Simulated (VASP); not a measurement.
Here is a VASP 6.6.1 calculation.

INCAR

```
PREC     = Accurate       # precision mode
ENCUT    = 500            # plane-wave cutoff, eV
EDIFF    = 1E-6           # SCF threshold, eV
ISMEAR   = 0              # smearing method
SIGMA    = 0.01           # smearing width, eV
LREAL    = F              # projectors in reciprocal space
LASPH    = T              # aspherical terms in the spheres
NELM     = 120            # most SCF steps
ALGO     = Normal         # electronic algorithm
ISIF     = 2              # what is computed and relaxed
LWAVE    = F              # write WAVECAR
LCHARG   = F              # write CHGCAR
GGA      = CA             # functional
NBANDS   = 16             # bands
GGA_COMPAT= F
```

The input KPOINTS:

```
regular mesh
0
Gamma
  10 10 10
```

The input POSCAR:

```
GaP
1.0
    0.0000000000      2.7250000000      2.7250000000
    2.7250000000      0.0000000000      2.7250000000
    2.7250000000      2.7250000000      0.0000000000
Ga P
1 1
Direct
    0.0000000000      0.0000000000      0.0000000000
    0.2500000000      0.2500000000      0.2500000000
```

Potentials or basis: VASP PAW LDA potentials, release 64 (Ga_d, P).

Command:

```sh
$ cat potpaw_LDA.64/Ga_d/POTCAR potpaw_LDA.64/P/POTCAR > POTCAR
$ mpirun -np 1 vasp_std > vasp.out
```

Q: Estimate the pressure.

A: -2.7 GPa.

Q: Predict the band gap on the k mesh.

A: 1.45 eV (least direct gap 1.64 eV).

A k mesh can miss the band edges.

Timing: the LDA single point behind this (2 atoms in its input) took 26 s of wall time on one MPI rank of Intel Xeon (Emerald Rapids). The host was shared, so the time is rough.
